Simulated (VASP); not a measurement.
# RaTe (Fm-3m) in VASP: notebook

The runs below take RaTe through single point, with PBE.

Program: VASP 6.6.1. These are calculated values, not measurements. Logs are shortened: lines on timing, memory, paths and dates and some standing lists are left out, and cuts for length are marked.

**1. The cell of the first run**

The structure is cubic, space group Fm-3m (No. 225). Conventional cell: a = 7.269 Å, b = 7.269 Å, c = 7.269 Å, α = 90.00°, β = 90.00°, γ = 90.00°. Ra (site symmetry m-3m) has 6 Te at 3.63 Å within 4.8 Å. Te (site symmetry m-3m) has 6 Ra at 3.63 Å within 4.8 Å.

**2. Single point, PBE (48.00 Å³/atom)**

INCAR

```
SYSTEM = RaTe
ALGO = Normal
EDIFF = 1E-6
ENCUT = 500
GGA = PE
GGA_COMPAT = .FALSE.
ISIF = 2
ISMEAR = 0
LASPH = .TRUE.
LCHARG = .FALSE.
LREAL = .FALSE.
LWAVE = .FALSE.
NBANDS = 15
NELM = 120
PREC = Accurate
SIGMA = 0.05
```

KPOINTS

```
k-points
0
G
  4 4 4
  0 0 0
```

POSCAR

```
RaTe
1.0
    0.0000000000      3.6343007912      3.6343007912
    3.6343007912      0.0000000000      3.6343007912
    3.6343007912      3.6343007912      0.0000000000
Ra Te
1 1
Direct
    0.5000000000      0.5000000000      0.5000000000
    0.0000000000      0.0000000000      0.0000000000
```

Potentials or basis: VASP PAW PBE potentials, release 64 (Ra_sv, Te).

Run with:

```
cat potpaw_PBE.64/Ra_sv/POTCAR potpaw_PBE.64/Te/POTCAR > POTCAR
mpirun -np 1 vasp_std > vasp.out
```

OUTCAR:

```text
SYSTEM = RaTe
   EDIFF = 1E-6
   ENCUT = 500
   GGA = PE
   ISIF = 2
   ISMEAR = 0
   LASPH = .TRUE.
   LREAL = .FALSE.
   NELM = 120
   PREC = Accurate

 ion  position               nearest neighbor table
   1  0.500  0.500  0.500-   2 3.63   2 3.63   2 3.63   2 3.63   2 3.63   2 3.63
   2  0.000  0.000  0.000-   1 3.63   1 3.63   1 3.63   1 3.63   1 3.63   1 3.63

  LATTYP: Found a face centered cubic cell.
 ALAT       =     7.2686015824

  Lattice vectors:

 A1 = (   0.0000000000,   3.6343007912,   3.6343007912)
 A2 = (   3.6343007912,   0.0000000000,   3.6343007912)
 A3 = (   3.6343007912,   3.6343007912,   0.0000000000)

Analysis of symmetry for initial positions (statically):
=====================================================================
 Subroutine PRICEL returns:
 Original cell was already a primitive cell.

 Routine SETGRP: Setting up the symmetry group for a
 face centered cubic supercell.

 Subroutine GETGRP returns: Found 48 space group operations
 (whereof 48 operations were pure point group operations)
 out of a pool of 48 trial point group operations.

The static configuration has the point symmetry O_h .

Analysis of symmetry for dynamics (positions and initial velocities):
=====================================================================
 Subroutine PRICEL returns:
 Original cell was already a primitive cell.

 Routine SETGRP: Setting up the symmetry group for a
 face centered cubic supercell.

 Subroutine GETGRP returns: Found 48 space group operations
 (whereof 48 operations were pure point group operations)
 out of a pool of 48 trial point group operations.

The dynamic configuration has the point symmetry O_h .

 Subroutine INISYM returns: Found 48 space group operations
 (whereof 48 operations are pure point group operations),
 and found     1 'primitive' translations

----------------------------------------------------------------------------------------

                                     Primitive cell

  volume of cell :      96.0047

  direct lattice vectors                    reciprocal lattice vectors
     0.000000000  3.634300791  3.634300791    -0.137578046  0.137578046  0.137578046
     3.634300791  0.000000000  3.634300791     0.137578046 -0.137578046  0.137578046
     3.634300791  3.634300791  0.000000000     0.137578046  0.137578046 -0.137578046

  length of vectors
     5.139677469  5.139677469  5.139677469     0.238292165  0.238292165  0.238292165

  position of ions in fractional coordinates (direct lattice)
     0.500000000  0.500000000  0.500000000
     0.000000000  0.000000000  0.000000000

  ion indices of the primitive-cell ions
   primitive index   ion index
                 1           1
                 2           2

----------------------------------------------------------------------------------------

 KPOINTS: k-points

Automatic generation of k-mesh.
 Grid dimensions read from file:
 generate k-points for:    4    4    4

 Generating k-lattice:

  Cartesian coordinates                     Fractional coordinates (reciprocal lattice)
    -0.034394511  0.034394511  0.034394511     0.250000000  0.000000000  0.000000000
     0.034394511 -0.034394511  0.034394511     0.000000000  0.250000000  0.000000000
     0.034394511  0.034394511 -0.034394511     0.000000000  0.000000000  0.250000000

  Length of vectors
     0.059573041  0.059573041  0.059573041

  Shift w.r.t. Gamma in fractional coordinates (k-lattice)
     0.000000000  0.000000000  0.000000000

 Subroutine IBZKPT returns following result:
 ===========================================

 Found      8 irreducible k-points:

 Following reciprocal coordinates:
            Coordinates               Weight
  0.000000  0.000000  0.000000      1.000000
  0.250000  0.000000  0.000000      8.000000
  0.500000  0.000000  0.000000      4.000000
  0.250000  0.250000  0.000000      6.000000
  0.500000  0.250000  0.000000     24.000000
 -0.250000  0.250000  0.000000     12.000000
  0.500000  0.500000  0.000000      3.000000
 -0.250000  0.500000  0.250000      6.000000
   k-points           NKPTS =      8   k-points in BZ     NKDIM =      8   number of bands    NBANDS=     15
   number of dos      NEDOS =    301   number of ions     NIONS =      2
   total plane-waves  NPLWV =  64000
   dimension x,y,z NGX =    40 NGY =   40 NGZ =   40
   dimension x,y,z NGXF=    80 NGYF=   80 NGZF=   80
   ions per type =               1   1
   NGX,Y,Z   is equivalent  to a cutoff of  12.94, 12.94, 12.94 a.u.
   NGXF,Y,Z  is equivalent  to a cutoff of  25.88, 25.88, 25.88 a.u.
 SYSTEM =  RaTe
   PREC   = accura    normal or accurate (medium, high low for compatibility)
   ISTART =      0    job   : 0-new  1-cont  2-samecut
   ICHARG =      2    charge: 1-file 2-atom 10-const
   ISPIN  =      1    spin polarized calculation?
   LNONCOLLINEAR =      F non collinear calculations
   LSORBIT =      F    spin-orbit coupling
   LASPH  =      T    aspherical Exc in radial PAW
   ENCUT  =  500.0 eV  36.75 Ry    6.06 a.u.   9.37  9.37  9.37*2*pi/ulx,y,z
   NELM   =    120;   NELMIN=  2; NELMDL= -5     # of ELM steps
   EDIFF  = 0.1E-05   stopping-criterion for ELM
   LREAL  =      F    real-space projection
   EDIFFG = 0.1E-04   stopping-criterion for IOM
   NSW    =      0    number of steps for IOM
   IBRION =     -1    ionic relax: 0-MD 1-quasi-New 2-CG
   NFREE  =      0    steps in history (QN), initial steepest desc. (CG)
   ISIF   =      2    stress and relaxation
   ISYM   =      2    0-nonsym 1-usesym 2-fastsym
   POTIM  = 0.5000    time-step for ionic-motion
   TEBEG  =    0.0;   TEEND  =   0.0 temperature during run
   PSTRESS=    0.0 pullay stress
   NELECT =      16.0000    total number of electrons
   NUPDOWN=      -1.0000    fix difference up-down
   EMIN   =  10.00;   EMAX   =-10.00  energy-range for DOS
[... 5 lines left out ...]
     AMIX     =   0.40;   BMIX     =  1.00
     AMIX_MAG =   1.60;   BMIX_MAG =  1.00
  volume/ion in A,a.u.               =      48.00       323.94
  Fermi-wavevector in a.u.,A,eV,Ry     =   0.900915  1.702483 11.043146  0.811648
  Thomas-Fermi vector in A             =   2.023932
   LORBIT       =      0    0 simple, 1 ext, 2 COOP (PROOUT), +10 PAW based schemes
   GGA     = PE    functional components
   LHFCALC =     F    Hartree Fock is set to
   AEXX    =    0.0000 exact exchange contribution
   IVDW    =     0    specifies the selected vdW correction
   LEPSILON=     F    determine dielectric tensor
   LRPA    =     F    only Hartree local field effects (RPA)
 non-spin polarized calculation
 Gauss-broadening in eV      SIGMA  =   0.05
  energy-cutoff  :      500.00
  volume of cell :       96.00
 maximum number of plane-waves:      2468
 NGX is ok and might be reduce to    40
   NGX = 19   NGY = 19   NGZ = 19

 number of electron      16.0000000 magnetization

 Free energy of the ion-electron system (eV)
  ---------------------------------------------------
  ext. energy  EPLUGINS =         0.00000000
  ---------------------------------------------------
  free energy    TOTEN  =        -7.85016371 eV

  energy without entropy =       -7.85016371  energy(sigma->0) =       -7.85016371

 E-fermi :   2.7221     XC(G=0):  -8.0884

 val. band max:        2.5017735908   @ k =   0.0000   0.0000   0.0000
 cond. band min:       4.3940919717   @ k =   0.5000   0.5000   0.0000
 fundamental gap:      1.8923183809
 Fermi energy:         2.7221451631

 k-point     1 :       0.0000    0.0000    0.0000
  band No.  band energies     occupation
      1     -26.3958      2.00000
      2      -8.0851      2.00000
      3      -8.0851      2.00000
      4      -8.0851      2.00000
      5      -6.7814      2.00000
      6       2.5018      2.00000
      7       2.5018      2.00000
      8       2.5018      2.00000
      9       4.8172      0.00000
     10       5.8266      0.00000
     11       5.8266      0.00000
     12       5.8266      0.00000
     13       6.5593      0.00000
     14       6.5593      0.00000
     15       8.6181      0.00000

 k-point     2 :       0.2500    0.0000    0.0000
  band No.  band energies     occupation
      1     -26.3927      2.00000
      2      -8.4368      2.00000
      3      -8.0919      2.00000
      4      -8.0919      2.00000
      5      -6.3046      2.00000
      6       1.2533      2.00000
      7       1.9934      2.00000
      8       1.9934      2.00000
      9       5.7627      0.00000
     10       6.5136      0.00000
     11       6.5136      0.00000
     12       6.9018      0.00000
     13       7.8902      0.00000
     14       7.8902      0.00000
     15      10.1136      0.00000

 k-point     3 :       0.5000    0.0000    0.0000
  band No.  band energies     occupation
      1     -26.3895      2.00000
      2      -8.6777      2.00000
      3      -8.0987      2.00000
      4      -8.0987      2.00000
      5      -5.9258      2.00000
      6       0.4867      2.00000
      7       1.6181      2.00000
      8       1.6181      2.00000
      9       6.6776      0.00000
     10       7.5427      0.00000
     11       7.9588      0.00000
     12       7.9588      0.00000
     13       8.8934      0.00000
     14       8.8934      0.00000
     15      10.4565      0.00000
[... 55 lines left out ...]
 k-point     7 :       0.5000    0.5000    0.0000
  band No.  band energies     occupation
      1     -26.3874      2.00000
      2      -8.3287      2.00000
      3      -8.1829      2.00000
      4      -8.1829      2.00000
      5      -6.5978      2.00000
      6       1.7769      2.00000
      7       2.2791      2.00000
      8       2.2791      2.00000
      9       4.3941      0.00000
     10       6.5103      0.00000
     11       7.5413      0.00000
     12       8.4687      0.00000
     13       9.0155      0.00000
     14       9.0155      0.00000
     15       9.3599      0.00000

 k-point     8 :      -0.2500    0.5000    0.2500
  band No.  band energies     occupation
      1     -26.3874      2.00000
      2      -8.3217      2.00000
      3      -8.2563      2.00000
      4      -8.2563      2.00000
      5      -6.3195      2.00000
      6       1.3866      2.00000
      7       1.8953      2.00000
      8       1.8953      2.00000
      9       6.1849      0.00000
     10       6.1849      0.00000
     11       7.1561      0.00000
     12       8.0176      0.00000
     13       9.0383      0.00000
     14      10.3788      0.00000
     15      10.3788      0.00000

------------------------ aborting loop because EDIFF is reached ----------------------------------------

  FORCE on cell =-STRESS in cart. coord.  units (eV):
  Direction    XX          YY          ZZ          XY          YZ          ZX
  --------------------------------------------------------------------------------------
  -------------------------------------------------------------------------------------
  Total        0.0029820      0.0029820      0.0029820      0.0000000      0.0000000      0.0000000
  in kB        0.0497660      0.0497660      0.0497660      0.0000000      0.0000000      0.0000000
  external PRESSURE =       0.0497660 kB  Pullay stress =       0.0000000 kB

 VOLUME and BASIS-vectors are now :
 -----------------------------------------------------------------------------
  energy-cutoff  :      500.00
  volume of cell :       96.00
      direct lattice vectors                 reciprocal lattice vectors
     0.000000000  3.634300791  3.634300791    -0.137578046  0.137578046  0.137578046
     3.634300791  0.000000000  3.634300791     0.137578046 -0.137578046  0.137578046
     3.634300791  3.634300791  0.000000000     0.137578046  0.137578046 -0.137578046

 POSITION                                       TOTAL-FORCE (eV/Angst)
 -----------------------------------------------------------------------------------
      3.63430      3.63430      3.63430         0.000000      0.000000      0.000000
      0.00000      0.00000      0.00000        -0.000000     -0.000000     -0.000000
 -----------------------------------------------------------------------------------
    total drift:                                0.000000     -0.000000      0.000000

  FREE ENERGIE OF THE ION-ELECTRON SYSTEM (eV)
  ---------------------------------------------------
  free  energy   TOTEN  =        -7.8501637127 eV

  energy  without entropy=       -7.8501637127  energy(sigma->0) =       -7.85016371
```

Run time: 24 s. Hardware: 1 thread of Intel Xeon Platinum 8259CL at 2.50GHz (Skylake/Cascade Lake), shared host; peak memory 0.24 GiB.

Results:

```
Free energy            : -7.8502 eV
Pressure               : 0.0 GPa
Band gap on the k mesh : 1.89 eV (least direct gap 2.12 eV)
```

Caveat: spin-orbit coupling is left out, which moves the levels of the heavy elements. A k mesh can miss the band edges.

(Continued in part 2 of 2.)
